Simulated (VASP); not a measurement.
# NiH3 (P-3m1) in VASP: a series of runs

The runs below take NiH3 through single point, with PBE.

All numbers are computed with VASP 6.6.1; they aren't measurements. Logs are shortened: lines on timing, memory, paths and dates and some standing lists are left out, and cuts for length are marked.

### 1 The cell of the first run

It takes space group P-3m1 (No. 164, trigonal). The conventional cell has a = 2.707 Å, b = 2.707 Å, c = 3.405 Å, α = 90.00°, β = 90.00°, γ = 120.00°. Ni (site symmetry -3m) has 8 H at 1.70 Å within 2.3 Å. Within 2.3 Å of H (site symmetry 3m) lie 3 Ni at 1.70 Å and 6 H at 1.87 to 2.07 Å. Within 2.3 Å of H (site symmetry -3m) lie 2 Ni at 1.70 Å and 6 H at 1.87 Å.

### 2 Single point, PBE, collinear spin, ferromagnetic start

Input file INCAR:

```
PREC     = Accurate       # precision mode
ENCUT    = 600            # plane-wave cutoff, eV
EDIFF    = 1E-6           # SCF threshold, eV
ISMEAR   = 0              # smearing method
SIGMA    = 0.1            # smearing width, eV
LREAL    = False          # projectors in reciprocal space
LASPH    = True           # aspherical terms in the spheres
NELM     = 200            # most SCF steps
ALGO     = Normal         # electronic algorithm
ISIF     = 2              # what is computed and relaxed
LWAVE    = False          # write WAVECAR
LCHARG   = False          # write CHGCAR
ISPIN    = 2              # spin polarisation
MAGMOM   = 2 0 0 0        # initial moments
LORBIT   = 11             # projections on sites
LMAXMIX  = 4              # l up to which the mixer works
GGA      = PE             # functional
NBANDS   = 18             # bands
GGA_COMPAT= False
```

Input file KPOINTS:

```
Automatic mesh
0
Gamma
  6 6 6
```

Input file POSCAR:

```
NiH3
1.0
    2.7067218452      0.0000000000      0.0000000000
   -1.3533609226      2.3440898789      0.0000000000
    0.0000000000      0.0000000000      3.4047666745
Ni H
1 3
Direct
    0.0000000000      0.0000000000      0.0000000000
    0.3333333333      0.6666666667      0.1982660964
    0.6666666667      0.3333333333      0.8017339036
    0.0000000000      0.0000000000      0.5000000000
```

Potentials or basis: VASP PAW PBE potentials, release 64 (Ni, H).

Command:

```sh
cat potpaw_PBE.64/Ni/POTCAR potpaw_PBE.64/H/POTCAR > POTCAR
mpirun -np 1 vasp_std > vasp.out
```

OUTCAR:

```text
PREC = Accurate
   ENCUT = 600
   EDIFF = 1E-6
   ISMEAR = 0
   LREAL = False
   LASPH = True
   NELM = 200
   ISIF = 2
   ISPIN = 2
   LORBIT = 11
   GGA = PE

 ion  position               nearest neighbor table
   1  0.000  0.000  0.000-   2 1.70   3 1.70   2 1.70   3 1.70   3 1.70   2 1.70   4 1.70   4 1.70

   2  0.333  0.667  0.198-   1 1.70   1 1.70   1 1.70
   3  0.667  0.333  0.802-   1 1.70   1 1.70   1 1.70
   4  0.000  0.000  0.500-   1 1.70   1 1.70

  LATTYP: Found a hexagonal cell.
 ALAT       =     2.7067218452
 C/A-ratio  =     1.2578930785

  Lattice vectors:

 A1 = (   2.7067218452,   0.0000000000,   0.0000000000)
 A2 = (  -1.3533609226,   2.3440898789,   0.0000000000)
 A3 = (   0.0000000000,   0.0000000000,   3.4047666745)

Analysis of symmetry for initial positions (statically):
=====================================================================
 Subroutine PRICEL returns:
 Original cell was already a primitive cell.

 Routine SETGRP: Setting up the symmetry group for a
 hexagonal supercell.

 Subroutine GETGRP returns: Found 12 space group operations
 (whereof 12 operations were pure point group operations)
 out of a pool of 24 trial point group operations.

The static configuration has the point symmetry D_3d.

Analysis of symmetry for dynamics (positions and initial velocities):
=====================================================================
 Subroutine PRICEL returns:
 Original cell was already a primitive cell.

 Routine SETGRP: Setting up the symmetry group for a
 hexagonal supercell.

 Subroutine GETGRP returns: Found 12 space group operations
 (whereof 12 operations were pure point group operations)
 out of a pool of 24 trial point group operations.

The dynamic configuration has the point symmetry D_3d.

Analysis of structural, dynamic, and magnetic symmetry:
=====================================================================
 Subroutine PRICEL returns:
 Original cell was already a primitive cell.

 Routine SETGRP: Setting up the symmetry group for a
 hexagonal supercell.

 Subroutine GETGRP returns: Found 12 space group operations
 (whereof 12 operations were pure point group operations)
 out of a pool of 24 trial point group operations.

The overall configuration has the point symmetry D_3d.

 Subroutine INISYM returns: Found 12 space group operations
 (whereof 12 operations are pure point group operations),
 and found     1 'primitive' translations

----------------------------------------------------------------------------------------

                                     Primitive cell

  volume of cell :      21.6026

  direct lattice vectors                    reciprocal lattice vectors
     2.706721845  0.000000000  0.000000000     0.369450596  0.213302401  0.000000000
    -1.353360923  2.344089879  0.000000000     0.000000000  0.426604803  0.000000000
     0.000000000  0.000000000  3.404766674     0.000000000  0.000000000  0.293705882

  length of vectors
     2.706721845  2.706721845  3.404766674     0.426604803  0.426604803  0.293705882

  position of ions in fractional coordinates (direct lattice)
     0.000000000  0.000000000  0.000000000
     0.333333333  0.666666667  0.198266096
     0.666666667  0.333333333  0.801733904
     0.000000000  0.000000000  0.500000000

  ion indices of the primitive-cell ions
   primitive index   ion index
                 1           1
                 2           2
                 3           3
                 4           4

----------------------------------------------------------------------------------------

 KPOINTS: Automatic mesh

Automatic generation of k-mesh.
 Grid dimensions read from file:
 generate k-points for:    6    6    6

 Generating k-lattice:

  Cartesian coordinates                     Fractional coordinates (reciprocal lattice)
     0.061575099  0.035550400  0.000000000     0.166666667  0.000000000  0.000000000
     0.000000000  0.071100800  0.000000000     0.000000000  0.166666667  0.000000000
     0.000000000  0.000000000  0.048950980     0.000000000  0.000000000  0.166666667

  Length of vectors
     0.071100800  0.071100800  0.048950980

  Shift w.r.t. Gamma in fractional coordinates (k-lattice)
     0.000000000  0.000000000  0.000000000

 Subroutine IBZKPT returns following result:
 ===========================================

 Found     34 irreducible k-points:

 Following reciprocal coordinates:
            Coordinates               Weight
  0.000000  0.000000  0.000000      1.000000
  0.166667  0.000000  0.000000      6.000000
  0.333333  0.000000  0.000000      6.000000
  0.500000  0.000000  0.000000      3.000000
  0.166667  0.166667  0.000000      6.000000
  0.333333  0.166667  0.000000     12.000000
[... 16 lines left out ...]
  0.500000  0.000000  0.333333      6.000000
  0.166667  0.166667  0.333333     12.000000
 [... further k-points ...]
   k-points           NKPTS =     34   k-points in BZ     NKDIM =     34   number of bands    NBANDS=     18
   number of dos      NEDOS =    301   number of ions     NIONS =      4
   total plane-waves  NPLWV =  16128
   dimension x,y,z NGX =    24 NGY =   24 NGZ =   28
   dimension x,y,z NGXF=    48 NGYF=   48 NGZF=   56
   ions per type =               1   3
   NGX,Y,Z   is equivalent  to a cutoff of  14.74, 14.74, 13.67 a.u.
   NGXF,Y,Z  is equivalent  to a cutoff of  29.48, 29.48, 27.34 a.u.
 SYSTEM =  unknown system
   PREC   = accura    normal or accurate (medium, high low for compatibility)
   ISTART =      0    job   : 0-new  1-cont  2-samecut
   ICHARG =      2    charge: 1-file 2-atom 10-const
   ISPIN  =      2    spin polarized calculation?
   LNONCOLLINEAR =      F non collinear calculations
   LSORBIT =      F    spin-orbit coupling
   LASPH  =      T    aspherical Exc in radial PAW
   ENCUT  =  600.0 eV  44.10 Ry    6.64 a.u.   5.41  5.41  6.80*2*pi/ulx,y,z
   NELM   =    200;   NELMIN=  2; NELMDL= -5     # of ELM steps
   EDIFF  = 0.1E-05   stopping-criterion for ELM
   LREAL  =      F    real-space projection
   EDIFFG = 0.1E-04   stopping-criterion for IOM
   NSW    =      0    number of steps for IOM
   IBRION =     -1    ionic relax: 0-MD 1-quasi-New 2-CG
   NFREE  =      0    steps in history (QN), initial steepest desc. (CG)
   ISIF   =      2    stress and relaxation
   ISYM   =      2    0-nonsym 1-usesym 2-fastsym
   POTIM  = 0.5000    time-step for ionic-motion
   TEBEG  =    0.0;   TEEND  =   0.0 temperature during run
   PSTRESS=    0.0 pullay stress
   NELECT =      13.0000    total number of electrons
   NUPDOWN=      -1.0000    fix difference up-down
   EMIN   =  10.00;   EMAX   =-10.00  energy-range for DOS
   EFERMI =   0.00;   METHOD = LEGACY
   ISMEAR =     0;   SIGMA  =   0.10  broadening in eV -4-tet -1-fermi 0-gaus
   EFERMI_NEDOS =   21; number of points for ismear=-14 and -15
   IALGO  =     38    algorithm
   IMIX   =      4    mixing-type and parameters
     AMIX     =   0.40;   BMIX     =  1.00
     AMIX_MAG =   1.60;   BMIX_MAG =  1.00
  volume/ion in A,a.u.               =       5.40        36.45
  Fermi-wavevector in a.u.,A,eV,Ry     =   1.382147  2.611879 25.991618  1.910330
  Thomas-Fermi vector in A             =   2.506865
   LORBIT       =     11    0 simple, 1 ext, 2 COOP (PROOUT), +10 PAW based schemes
   GGA     = PE    functional components
   LHFCALC =     F    Hartree Fock is set to
   AEXX    =    0.0000 exact exchange contribution
   IVDW    =     0    specifies the selected vdW correction
   LEPSILON=     F    determine dielectric tensor
   LRPA    =     F    only Hartree local field effects (RPA)
 spin polarized calculation
 Gauss-broadening in eV      SIGMA  =   0.10
  energy-cutoff  :      600.00
  volume of cell :       21.60
 maximum number of plane-waves:       745
 NGX is ok and might be reduce to    24

 number of electron      13.0000001 magnetization       0.0003500

 number of electron      13.0000001 magnetization      -0.0000714

 Free energy of the ion-electron system (eV)
  ---------------------------------------------------
  ext. energy  EPLUGINS =         0.00000000
  ---------------------------------------------------
  free energy    TOTEN  =       -14.95606849 eV

  energy without entropy =      -14.95184462  energy(sigma->0) =      -14.95395655

 E-fermi :   5.0870     XC(G=0): -11.4898

 val. band max:        5.0340454279   @ k =   0.3333   0.1667   0.3333
 cond. band min:       5.1670983510   @ k =   0.5000   0.0000   0.1667
 fundamental gap:      0.1330529231
 Fermi energy:         5.0869724571

 spin component 1

 k-point     1 :       0.0000    0.0000    0.0000
  band No.  band energies     occupation
      1      -6.8515      1.00000
      2      -0.0237      1.00000
      3       2.4904      1.00000
      4       2.4904      1.00000
      5       3.4486      1.00000
      6       3.4486      1.00000
[... 10 lines left out ...]
     17      33.9851      0.00000
     18      33.9851      0.00000
[... 466 lines left out ...]
      2      -0.9573      1.00000
      3       1.4002      1.00000
      4       2.5408      1.00000
      5       3.0545      1.00000
      6       3.4066      1.00000
[... 10 lines left out ...]
     17      34.0648      0.00000
     18      35.1437      0.00000

 [... further k-points ...]

 spin component 2

 k-point     1 :       0.0000    0.0000    0.0000
  band No.  band energies     occupation
      1      -6.8516      1.00000
      2      -0.0237      1.00000
      3       2.4903      1.00000
      4       2.4903      1.00000
      5       3.4484      1.00000
      6       3.4484      1.00000
[... 10 lines left out ...]
     17      33.9851      0.00000
     18      33.9851      0.00000
[... 466 lines left out ...]
      2      -0.9573      1.00000
      3       1.4002      1.00000
      4       2.5406      1.00000
      5       3.0544      1.00000
      6       3.4064      1.00000
[... 10 lines left out ...]
     17      34.0647      0.00000
     18      35.1436      0.00000

 [... further k-points ...]
[... 5 lines left out ...]
  --------------------------------------------------------------------------------------
  -------------------------------------------------------------------------------------
  Total       -0.1940133     -0.1940133      0.2573729      0.0000000      0.0000000      0.0000000
  in kB      -14.3892064    -14.3892064     19.0883373      0.0000000      0.0000000      0.0000000
  external PRESSURE =      -3.2300252 kB  Pullay stress =       0.0000000 kB

 VOLUME and BASIS-vectors are now :
 -----------------------------------------------------------------------------
  energy-cutoff  :      600.00
  volume of cell :       21.60
      direct lattice vectors                 reciprocal lattice vectors
     2.706721845  0.000000000  0.000000000     0.369450596  0.213302401  0.000000000
    -1.353360923  2.344089879  0.000000000     0.000000000  0.426604803  0.000000000
     0.000000000  0.000000000  3.404766674     0.000000000  0.000000000  0.293705882

 POSITION                                       TOTAL-FORCE (eV/Angst)
 -----------------------------------------------------------------------------------
      0.00000      0.00000      0.00000        -0.000000      0.000000      0.000000
     -0.00000      1.56273      0.67505         0.000000      0.000000      0.030007
      1.35336      0.78136      2.72972         0.000000      0.000000     -0.030007
      0.00000      0.00000      1.70238        -0.000000      0.000000      0.000000
 -----------------------------------------------------------------------------------
    total drift:                                0.000000      0.000000     -0.000000

  FREE ENERGIE OF THE ION-ELECTRON SYSTEM (eV)
  ---------------------------------------------------
  free  energy   TOTEN  =       -14.9560684894 eV

  energy  without entropy=      -14.9518446172  energy(sigma->0) =      -14.95395655

 total charge

# of ion       s       p       d       tot
------------------------------------------
    1        0.447   0.655   8.434   9.536
    2        0.506   0.027   0.000   0.533
    3        0.506   0.027   0.000   0.533
    4        0.494   0.019   0.000   0.513
--------------------------------------------------
tot          1.953   0.728   8.434  11.114

 magnetization (x)

# of ion       s       p       d       tot
------------------------------------------
    1        0.000   0.000   0.000   0.000
    2       -0.000  -0.000   0.000  -0.000
    3       -0.000  -0.000   0.000  -0.000
    4       -0.000   0.000   0.000  -0.000
--------------------------------------------------
tot         -0.000   0.000   0.000   0.000
```

Wall time 66 s (1 thread of Intel Xeon 8259CL, shared host); peak memory 0.17 GiB.

What came out:

```yaml
Free_energy: -14.9561 eV
Pressure: -0.3 GPa
Largest_force: 0.030 eV/Å
Net_moment: 0.00 μB per cell
Valence_electrons_inside_the_program's_atomic_spheres: Ni 9.54; H 0.53, 0.51 (each value once)
```

Forces on the atoms (eV/Å):
```
Ni   0.000  0.000  0.000
H    0.000  0.000  0.030
H    0.000  0.000 -0.030
H    0.000  0.000  0.000
```

Caveat: the k points lie up to 0.45 Å⁻¹ apart; the moments typed at the start vanished in this run.

### 3 Single point, PBE, collinear spin, ferromagnetic start

This run uses another cell than the first one, of 5.50 Å³/atom.

Changes to INCAR since step 2:

```diff
@@ -11,3 +11,3 @@
 LWAVE    = False          # write WAVECAR
-LCHARG   = False          # write CHGCAR
+LCHARG   = True           # write CHGCAR
 ISPIN    = 2              # spin polarisation
@@ -17,2 +17,4 @@
 GGA      = PE             # functional
+LELF     = True           # ELF
+LVHAR    = True         
 NBANDS   = 18             # bands
```

KPOINTS is that of step 2.

Input file POSCAR:

```
NiH3
1.0
    2.7606318314      0.0000000000      0.0000000000
   -1.3803159157      2.3907772965      0.0000000000
    0.0000000000      0.0000000000      3.3324991660
Ni H
1 3
Direct
    0.0000000000      0.0000000000      0.0000000000
    0.3333333333      0.6666666667      0.1760006318
    0.6666666667      0.3333333333      0.8239993682
    0.0000000000      0.0000000000      0.5000000000
```

Potentials or basis: VASP PAW PBE potentials, release 64 (Ni, H).

Command:

```sh
cat potpaw_PBE.64/Ni/POTCAR potpaw_PBE.64/H/POTCAR > POTCAR
mpirun -np 1 vasp_std > vasp.out
```

Wall time 64 s (1 thread of Intel Xeon 8259CL, shared host); peak memory 0.17 GiB.

The run converged. Its results:

- Free energy: -14.9299 eV
- Pressure: 0.3 GPa
- Largest force: 0.094 eV/Å
- Net moment: 0.00 μB per cell
- Valence electrons inside the program's atomic spheres: Ni 9.54; H 0.53

Forces in eV/Å, atoms in the order of the input:
```
Ni   0.000  0.000  0.000
H    0.000  0.000  0.094
H    0.000  0.000 -0.094
H    0.000  0.000  0.000
```

Stress tensor (GPa, compression positive):
```
-1.12  0.00  0.00
 0.00 -1.12  0.00
 0.00  0.00  3.01
```

Levels at points of the mesh, in eV from the Fermi level:
Spin up:
```tsv
k point	band 4	band 5	band 6	band 7	band 8	band 9	band 10	band 11
(0.00, 0.00, 0.00)	-2.78	-1.75	-1.75	-0.66	5.10	11.74	15.21	16.94
(0.50, 0.00, 0.00)	-2.95	-2.00	-1.47	0.03	5.52	9.18	10.19	11.33
(0.00, 0.00, 0.50)	-2.76	-2.04	-1.87	-1.87	5.25	15.01	17.22	20.11
(0.50, 0.00, 0.50)	-2.69	-2.18	-1.91	-1.48	2.06	5.02	10.93	12.53
```
Spin down:
```csv
k point,band 4,band 5,band 6,band 7,band 8,band 9,band 10,band 11
"(0.00, 0.00, 0.00)",-2.78,-1.75,-1.75,-0.66,5.10,11.74,15.21,16.94
"(0.50, 0.00, 0.00)",-2.95,-2.00,-1.47,0.03,5.52,9.18,10.19,11.33
"(0.00, 0.00, 0.50)",-2.76,-2.04,-1.87,-1.87,5.25,15.01,17.22,20.11
"(0.50, 0.00, 0.50)",-2.69,-2.18,-1.91,-1.48,2.06,5.02,10.93,12.53
```

Caveat: the k points lie up to 0.44 Å⁻¹ apart; the moments typed at the start vanished in this run.
